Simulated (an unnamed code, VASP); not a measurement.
## One calculation of GePd, two programs

INCAR

```
SYSTEM = GePd
PREC = Accurate
ENCUT = 500
EDIFF = 1E-6
ISMEAR = -1
SIGMA = 0.05
LREAL = .FALSE.
LASPH = .TRUE.
NELM = 120
ALGO = Normal
ISIF = 2
LWAVE = .FALSE.
LCHARG = .FALSE.
NBANDS = 19
GGA_COMPAT = .FALSE.
```

The input KPOINTS:

```
Automatic mesh
0
G
  5 5 5
  0 0 0
```

POSCAR

```
GePd
1.0
    3.1716700000      0.0000000000      0.0000000000
    0.0000000000      3.1716700000      0.0000000000
    0.0000000000      0.0000000000      3.1716700000
Ge Pd
1 1
Direct
    0.0000000000      0.0000000000      0.0000000000
    0.5000000000      0.5000000000      0.5000000000
```

input.yaml

```yaml
crystal:
  lattice:
    - [3.17167, 0.0, 0.0]
    - [0.0, 3.17167, 0.0]
    - [0.0, 0.0, 3.17167]
  atoms:
    - { symbol: Ge, position: [0.0, 0.0, 0.0] }
    - { symbol: Pd, position: [0.5, 0.5, 0.5] }
hamiltonian:
  xc: lda
  pseudopotentials: { kind: paw }
kpoints:
  mp_grid: { grid: [5, 5, 5] }
  band_path:
    path:
      - [[0.0, 0.0, 0.0], [0.0, 0.5, 0.0], [0.5, 0.5, 0.0], [0.0, 0.0, 0.0], [0.5, 0.5, 0.5], [0.0, 0.5, 0.0]]
      - [[0.5, 0.5, 0.0], [0.5, 0.5, 0.5]]
    npoints: 14
scf:
  occupations: { method: fermi_dirac, width: 0.05 }
  n_extra_bands: 6
output:
  forces: true
  stress: true
  eigenvalues: true
  fatbands: true
  write_density: true
  write_potential: true
  elf: true
  volumetric_format: npy
```

Alike in both runs: functional LDA; k mesh 5 × 5 × 5; occupations fermi-dirac, width 0.05 eV; no spin polarisation.

|  | VASP | unnamed code |
| --- | --- | --- |
| version | VASP 6.6.1 | unnamed code |
| potentials or method | VASP PAW LDA potentials, release 64 (Ge_d, Pd) | unnamed-code PAW |
| plane-wave cutoff (eV) | 500 | 420 |
| valence electrons in the cell | 24 | 32 |
| task | single point | band structure |

```tsv
	VASP	unnamed code	unnamed code less VASP
gap on the k mesh at the Fermi level (eV)	none	none	-
pressure (GPa)	-11.1	-11.4	-0.34
```

LDA's correlation is that of Perdew and Zunger in VASP and of Perdew and Wang (1992) in the unnamed code. A gap of «none» marks a metal or a gap that the smearing closes. VASP's potentials hold 24 valence electrons a cell and the unnamed code's 32, so a difference there can come from the potentials and not from the codes.

The k mesh is coarse, so the values compare programs but aren't converged.

Run times:

|  | VASP | unnamed code |
| --- | --- | --- |
| wall time | not given | 1.6 s |
| run on | 1 core | 2 threads |
| processor | Intel Xeon Platinum 8259CL (Skylake/Cascade Lake) | Arm Neoverse V1 |
| launch command | `mpirun -np 1 vasp_std > vasp.out` | `dft run input.yaml --threads 2 --pin off --max-ram 5632MiB --backend cpu --events-out ev --progress --plain --runs-dir out` |

Each run was timed once on a host shared with other jobs, which can slow it. A time includes anything else that the run computed. The unnamed code was a development build.
